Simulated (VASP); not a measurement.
# NiO (R-3m) in VASP: single point with r2SCAN

Aim: the single point of NiO with r2SCAN.

Everything below comes from runs of VASP 6.6.1. Logs are shortened: lines on timing, memory, paths and dates and some standing lists are left out, and cuts for length are marked.

## 1. The cell of the first run

Symmetry: R-3m, No. 166, trigonal system. The conventional cell has a = 2.967 Å, b = 2.967 Å, c = 7.237 Å, α = 90.00°, β = 90.00°, γ = 120.00°. Within 2.8 Å of Ni (site symmetry -3m) lie 6 O at 2.10 Å. Within 2.8 Å of O (site symmetry -3m) lie 6 Ni at 2.10 Å.

## 2. Single point, r2SCAN, collinear spin, antiferromagnetic start (9.20 Å³/atom)

The input, POSCAR:

```
NiO
1.0
   -2.0862629728     -2.0862629728      4.1843748098
   -4.1843748098     -2.0862629728      2.0862629728
   -2.0862629728     -4.1843748098      2.0862629728
Ni O
2 2
Direct
    0.0000000000      0.0000000000      0.0000000000
    0.5000000000      0.5000000000      0.5000000000
    1.2500000000     -0.7500000000     -0.7500000000
    1.7500000000     -0.2500000000     -0.2500000000
```

The input, INCAR.step1:

```
PREC = Accurate
ENCUT = 520
ISMEAR = 0
SIGMA = 0.05
LREAL = F
LASPH = T
NELM = 150
ISPIN = 2
MAGMOM = 1.73 -1.73 0 0
LMAXMIX = 4
NBANDS = 28
GGA = PE
ALGO = Normal
EDIFF = 1E-4
LWAVE = T
LCHARG = F
```

The input, INCAR.step2:

```
PREC = Accurate
ENCUT = 520
EDIFF = 1E-7
ISMEAR = 0
SIGMA = 0.05
LREAL = F
LASPH = T
NELM = 150
ALGO = Normal
ISIF = 2
LWAVE = F
LCHARG = F
ISPIN = 2
MAGMOM = 1.73 -1.73 0 0
LORBIT = 11
LMAXMIX = 4
METAGGA = R2SCAN
LMIXTAU = T
NBANDS = 28
ISTART = 1
```

The input, KPOINTS:

```
Automatic mesh
0
Gamma
  10 10 10
```

Potentials or basis: VASP PAW PBE potentials, release 64 (Ni, O).

Command:

```sh
> cat potpaw_PBE.64/Ni/POTCAR potpaw_PBE.64/O/POTCAR > POTCAR
> cp INCAR.step1 INCAR
> mpirun -np 1 vasp_std > vasp.out
> cp INCAR.step2 INCAR
> mpirun -np 1 vasp_std > vasp.out
```

OUTCAR:

```text
PREC = Accurate
   ENCUT = 520
   EDIFF = 1E-7
   ISMEAR = 0
   LREAL = F
   LASPH = T
   NELM = 150
   ISIF = 2
   ISPIN = 2
   LORBIT = 11
   METAGGA = R2SCAN
   ISTART = 1

 ion  position               nearest neighbor table
   1  0.000  0.000  0.000-   4 2.10   4 2.10   4 2.10   3 2.10   3 2.10   3 2.10   2 2.96   2 2.96
                             2 2.96   2 2.96   2 2.96   2 2.96
   2  0.500  0.500  0.500-   3 2.10   3 2.10   3 2.10   4 2.10   4 2.10   4 2.10   1 2.96   1 2.96
                             1 2.96   1 2.96   1 2.96   1 2.96
   3  0.250  0.250  0.250-   1 2.10   1 2.10   1 2.10   2 2.10   2 2.10   2 2.10
   4  0.750  0.750  0.750-   2 2.10   2 2.10   2 2.10   1 2.10   1 2.10   1 2.10

  LATTYP: Found a trigonal (rhomboedric) cell.
 ALAT       =     5.1199588799
 COS(alpha) =     0.8320715336

  Lattice vectors:

 A1 = (  -2.0862629728,  -2.0862629728,   4.1843748098)
 A2 = (  -4.1843748098,  -2.0862629728,   2.0862629728)
 A3 = (  -2.0862629728,  -4.1843748098,   2.0862629728)

Analysis of symmetry for initial positions (statically):
=====================================================================
 Subroutine PRICEL returns following result:

  LATTYP: Found a trigonal (rhomboedric) cell.
 ALAT       =     2.9588057343
 COS(alpha) =     0.4971663139
[... 12 lines left out ...]
 Subroutine GETGRP returns: Found 12 space group operations
 (whereof 12 operations were pure point group operations)
 out of a pool of 12 trial point group operations.

The static configuration has the point symmetry D_3d.

Analysis of symmetry for dynamics (positions and initial velocities):
=====================================================================
 Subroutine PRICEL returns following result:

  LATTYP: Found a trigonal (rhomboedric) cell.
 ALAT       =     2.9588057343
 COS(alpha) =     0.4971663139
[... 12 lines left out ...]
 Subroutine GETGRP returns: Found 12 space group operations
 (whereof 12 operations were pure point group operations)
 out of a pool of 12 trial point group operations.

The dynamic configuration has the point symmetry D_3d.

Analysis of structural, dynamic, and magnetic symmetry:
=====================================================================
 Subroutine PRICEL returns following result:

  LATTYP: Found a trigonal (rhomboedric) cell.
 ALAT       =     2.9588057343
 COS(alpha) =     0.4971663139
[... 12 lines left out ...]
 Subroutine GETGRP returns: Found 12 space group operations
 (whereof 12 operations were pure point group operations)
 out of a pool of 12 trial point group operations.

The overall configuration has the point symmetry D_3d.

 Subroutine INISYM returns: Found 12 space group operations
 (whereof 12 operations are pure point group operations),
 and found     2 'primitive' translations

----------------------------------------------------------------------------------------

                                     Primitive cell

  volume of cell :      18.3938

  direct lattice vectors                    reciprocal lattice vectors
    -2.092187405  0.005924432  2.092187405    -0.238647396  0.237971620  0.238647396
    -2.092187405 -2.092187405 -0.005924432    -0.238647396 -0.238647396 -0.237971620
     0.005924432 -2.092187405  2.092187405     0.237971620 -0.238647396  0.238647396

  length of vectors
     2.958805734  2.958805734  2.958805734     0.412959624  0.412959624  0.412959624

  position of ions in fractional coordinates (direct lattice)
     0.000000000  0.000000000  0.000000000
     0.500000000  0.500000000  0.500000000

  ion indices of the primitive-cell ions
   primitive index   ion index
                 1           1
                 2           3

----------------------------------------------------------------------------------------

 KPOINTS: Automatic mesh

Automatic generation of k-mesh.
 Grid dimensions read from file:
 generate k-points for:   10   10   10

 Generating k-lattice:

  Cartesian coordinates                     Fractional coordinates (reciprocal lattice)
     0.011898581  0.011898581  0.035763321     0.100000000 -0.000000000 -0.000000000
    -0.035763321  0.011898581 -0.011898581    -0.000000000  0.100000000 -0.000000000
     0.011898581 -0.035763321 -0.011898581    -0.000000000 -0.000000000  0.100000000

  Length of vectors
     0.039524265  0.039524265  0.039524265

  Shift w.r.t. Gamma in fractional coordinates (k-lattice)
     0.000000000  0.000000000  0.000000000

 Subroutine IBZKPT returns following result:
 ===========================================

 Found    116 irreducible k-points:

 Following reciprocal coordinates:
            Coordinates               Weight
  0.000000  0.000000  0.000000      1.000000
  0.100000  0.000000  0.000000      6.000000
  0.200000  0.000000  0.000000      6.000000
  0.300000  0.000000  0.000000      6.000000
  0.400000  0.000000  0.000000      6.000000
  0.500000  0.000000  0.000000      3.000000
[... 16 lines left out ...]
  0.300000  0.300000  0.000000      6.000000
  0.400000  0.300000  0.000000     12.000000
 [... further k-points ...]
   k-points           NKPTS =    116   k-points in BZ     NKDIM =    116   number of bands    NBANDS=     28
   number of dos      NEDOS =    301   number of ions     NIONS =      4
   total plane-waves  NPLWV =  64000
   dimension x,y,z NGX =    40 NGY =   40 NGZ =   40
   dimension x,y,z NGXF=    80 NGYF=   80 NGZF=   80
   ions per type =               2   2
   NGX,Y,Z   is equivalent  to a cutoff of  12.99, 12.99, 12.99 a.u.
   NGXF,Y,Z  is equivalent  to a cutoff of  25.98, 25.98, 25.98 a.u.
 SYSTEM =  unknown system
   PREC   = accura    normal or accurate (medium, high low for compatibility)
   ISTART =      1    job   : 0-new  1-cont  2-samecut
   ICHARG =      0    charge: 1-file 2-atom 10-const
   ISPIN  =      2    spin polarized calculation?
   LNONCOLLINEAR =      F non collinear calculations
   LSORBIT =      F    spin-orbit coupling
   LASPH  =      T    aspherical Exc in radial PAW
   ENCUT  =  520.0 eV  38.22 Ry    6.18 a.u.   9.52  9.52  9.52*2*pi/ulx,y,z
   NELM   =    150;   NELMIN=  2; NELMDL=  0     # of ELM steps
   EDIFF  = 0.1E-06   stopping-criterion for ELM
   LREAL  =      F    real-space projection
   EDIFFG = 0.1E-05   stopping-criterion for IOM
   NSW    =      0    number of steps for IOM
   IBRION =     -1    ionic relax: 0-MD 1-quasi-New 2-CG
   NFREE  =      0    steps in history (QN), initial steepest desc. (CG)
   ISIF   =      2    stress and relaxation
   ISYM   =      2    0-nonsym 1-usesym 2-fastsym
   POTIM  = 0.5000    time-step for ionic-motion
   TEBEG  =    0.0;   TEEND  =   0.0 temperature during run
   PSTRESS=    0.0 pullay stress
   NELECT =      32.0000    total number of electrons
   NUPDOWN=      -1.0000    fix difference up-down
   EMIN   =  10.00;   EMAX   =-10.00  energy-range for DOS
   EFERMI =   0.00;   METHOD = LEGACY
   ISMEAR =     0;   SIGMA  =   0.05  broadening in eV -4-tet -1-fermi 0-gaus
   EFERMI_NEDOS =   21; number of points for ismear=-14 and -15
   IALGO  =     38    algorithm
   IMIX   =      4    mixing-type and parameters
     AMIX     =   0.40;   BMIX     =  1.00
     AMIX_MAG =   1.60;   BMIX_MAG =  1.00
  volume/ion in A,a.u.               =       9.20        62.06
  Fermi-wavevector in a.u.,A,eV,Ry     =   1.562754  2.953177 33.228154  2.442200
  Thomas-Fermi vector in A             =   2.665626
   LORBIT       =     11    0 simple, 1 ext, 2 COOP (PROOUT), +10 PAW based schemes
   METAGGA = R2SCAN    functional components
   LHFCALC =     F    Hartree Fock is set to
   AEXX    =    0.0000 exact exchange contribution
   IVDW    =     0    specifies the selected vdW correction
   LEPSILON=     F    determine dielectric tensor
   LRPA    =     F    only Hartree local field effects (RPA)
 spin polarized calculation
 Gauss-broadening in eV      SIGMA  =   0.05
  energy-cutoff  :      520.00
  volume of cell :       36.79
 maximum number of plane-waves:      1020
 NGX is ok and might be reduce to    40

 number of electron      32.0000011 magnetization       0.0000000

 number of electron      32.0000011 magnetization      -0.0000000

 Free energy of the ion-electron system (eV)
  ---------------------------------------------------
  ext. energy  EPLUGINS =         0.00000000
  ---------------------------------------------------
  free energy    TOTEN  =       -40.55510977 eV

  energy without entropy =      -40.55510977  energy(sigma->0) =      -40.55510977

 E-fermi :   6.9274     XC(G=0): -13.3459

 val. band max:        6.6380989267   @ k =   0.4000   0.4000   0.3000
 cond. band min:       8.9426966629   @ k =   0.5000   0.3000   0.3000
 fundamental gap:      2.3045977362
 Fermi energy:         6.9273700574

 spin component 1

 k-point     1 :       0.0000    0.0000    0.0000
  band No.  band energies     occupation
      1     -13.4634      1.00000
      2     -12.1124      1.00000
      3      -0.5186      1.00000
      4       1.7781      1.00000
      5       1.7781      1.00000
      6       4.5941      1.00000
[... 733 lines left out ...]
     27      26.9253      0.00000
     28      29.8368      0.00000

 [... further k-points ...]

 spin component 2

 k-point     1 :       0.0000    0.0000    0.0000
  band No.  band energies     occupation
      1     -13.4634      1.00000
      2     -12.1124      1.00000
      3      -0.5186      1.00000
      4       1.7781      1.00000
      5       1.7781      1.00000
      6       4.5941      1.00000
[... 733 lines left out ...]
     27      26.9253      0.00000
     28      29.8368      0.00000

 [... further k-points ...]

------------------------ aborting loop because EDIFF is reached ----------------------------------------

  FORCE on cell =-STRESS in cart. coord.  units (eV):
  Direction    XX          YY          ZZ          XY          YZ          ZX
  --------------------------------------------------------------------------------------
  -------------------------------------------------------------------------------------
  Total       -0.9421334     -0.9421334     -0.9421334      0.0104227     -0.0104227     -0.0104227
  in kB      -41.0317894    -41.0317894    -41.0317894      0.4539281     -0.4539281     -0.4539281
  external PRESSURE =     -41.0317894 kB  Pullay stress =       0.0000000 kB

 VOLUME and BASIS-vectors are now :
 -----------------------------------------------------------------------------
  energy-cutoff  :      520.00
  volume of cell :       36.79
      direct lattice vectors                 reciprocal lattice vectors
    -2.086262973 -2.086262973  4.184374810     0.118985810  0.118985810  0.357633206
    -4.184374810 -2.086262973  2.086262973    -0.357633206  0.118985810 -0.118985810
    -2.086262973 -4.184374810  2.086262973     0.118985810 -0.357633206 -0.118985810

 POSITION                                       TOTAL-FORCE (eV/Angst)
 -----------------------------------------------------------------------------------
      0.00000      0.00000      0.00000        -0.000000     -0.000000      0.000000
     -4.17845     -4.17845      4.17845         0.000000     -0.000000      0.000000
     -2.08923     -2.08923      2.08923         0.000000      0.000000     -0.000000
     -6.26768     -6.26768      6.26768        -0.000000      0.000000     -0.000000
 -----------------------------------------------------------------------------------
    total drift:                                0.000000      0.000000      0.000000

  FREE ENERGIE OF THE ION-ELECTRON SYSTEM (eV)
  ---------------------------------------------------
  free  energy   TOTEN  =       -40.5551097750 eV

  energy  without entropy=      -40.5551097750  energy(sigma->0) =      -40.55510977

 total charge

# of ion       s       p       d       tot
------------------------------------------
    1        0.329   0.407   8.195   8.931
    2        0.329   0.407   8.195   8.931
    3        1.560   3.470   0.000   5.030
    4        1.560   3.470   0.000   5.030
--------------------------------------------------
tot          3.779   7.754  16.390  27.923

 magnetization (x)

# of ion       s       p       d       tot
------------------------------------------
    1       -0.006  -0.012   1.583   1.564
    2        0.006   0.012  -1.583  -1.564
    3        0.000   0.000   0.000   0.000
    4        0.000   0.000   0.000   0.000
--------------------------------------------------
tot          0.000   0.000  -0.000  -0.000
```

It took 58 min on 1 thread of Intel Xeon 8259CL, shared host; peak memory 0.43 GiB.

What came out:

```
Free energy                                           : -40.5551 eV
Pressure                                              : -4.1 GPa
Band gap on the k mesh                                : 2.30 eV
Net moment                                            : 0.00 μB per cell
Site moments                                          : Ni +1.56, -1.56; O +0.00 μB
Valence electrons inside the program's atomic spheres : Ni 8.93; O 5.03
```

Levels at points of the mesh, in eV from the valence-band top:
Spin up:
```
           k point  band 13  band 14  band 15  band 16  band 17  band 18  band 19  band 20
(0.00, 0.00, 0.00)    -1.52    -0.54    -0.54    -0.40     3.11     3.21     3.21     7.17
(0.50, 0.00, 0.00)    -0.68    -0.41    -0.38    -0.25     2.91     2.95     9.10     9.32
(0.50, 0.50, 0.00)    -0.93    -0.36    -0.31    -0.22     3.32     3.45     7.21     7.81
(0.50, 0.50, 0.50)    -0.84    -0.68    -0.04    -0.04     2.87     2.87     5.79     6.04
```
Spin down:
| k point | band 14 | band 15 | band 16 | band 17 | band 18 | band 19 |
| --- | --- | --- | --- | --- | --- | --- |
| (0.00, 0.00, 0.00) | -0.54 | -0.54 | -0.40 | 3.11 | 3.21 | 3.21 |
| (0.50, 0.00, 0.00) | -0.41 | -0.38 | -0.25 | 2.91 | 2.95 | 9.10 |
| (0.50, 0.50, 0.00) | -0.36 | -0.31 | -0.22 | 3.32 | 3.45 | 7.21 |
| (0.50, 0.50, 0.50) | -0.68 | -0.04 | -0.04 | 2.87 | 2.87 | 5.79 |

Caveat: the cell stands under tension; the PAW data sets were made with another functional, which shifts forces and pressure a little. A k mesh can miss the band edges.
